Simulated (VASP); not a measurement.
Set up this calculation in VASP 6.6.1, as the native input.

- Task: single point
- Functional: PBE
- Potentials or basis: VASP PAW PBE potentials, release 64 (Fe, O)
- Cutoff: 520 eV
- k mesh: 12 × 12 × 12
- Occupations: fermi-dirac, width 0.0612256 eV
- Spin: no spin polarisation
- Dipole correction: no
- Further INCAR settings: ALGO = Normal; EDIFF = 1e-06; NBANDS = 45

The structure of Fe2O3 lies in POSCAR:

```
Fe2O3
1.0
    4.4654755615      0.0000000000      0.0000000000
    0.0000000000      4.4654755615      0.0000000000
    0.0000000000      0.0000000000      4.4654755615
Fe O
4 6
Direct
    0.2500000000      0.2500000000      0.2500000000
    0.7500000000      0.7500000000      0.2500000000
    0.7500000000      0.2500000000      0.7500000000
    0.2500000000      0.7500000000      0.7500000000
    0.5000000000      0.0000000000      0.0000000000
    0.0000000000      0.5000000000      0.0000000000
    0.0000000000      0.0000000000      0.5000000000
    0.5000000000      0.5000000000      0.0000000000
    0.5000000000      0.0000000000      0.5000000000
    0.0000000000      0.5000000000      0.5000000000
```

These files were run (other wordings do the same):

INCAR

```
PREC = Accurate
ENCUT = 520
EDIFF = 1E-6
ISMEAR = -1
SIGMA = 0.06122561905347299
LREAL = False
LASPH = True
NELM = 80
ALGO = Normal
ISIF = 2
LWAVE = False
LCHARG = True
GGA = PE
LELF = True
LVHAR = True
NBANDS = 45
```

KPOINTS

```
regular mesh
0
Gamma
  12 12 12
```

Potentials or basis: VASP PAW PBE potentials, release 64 (Fe, O).

Command:

```sh
$ cat potpaw_PBE.64/Fe/POTCAR potpaw_PBE.64/O/POTCAR > POTCAR
$ mpirun -np 1 vasp_std > vasp.out
```

It gave:

- Pressure: 6.8 GPa
- Band gap on the k mesh: zero (band 34 reaches 5.52 eV, above the bottom of band 35 at 5.16 eV)

Caveat: the run has no spin polarisation; semilocal functionals often make such compounds metallic where correlation or magnetic order opens a gap, which also shifts bond lengths.

Run time: 7.5 min on 1 thread of Oxide Virtual Turin-like Processor (shared host), peak memory 0.33 GiB.
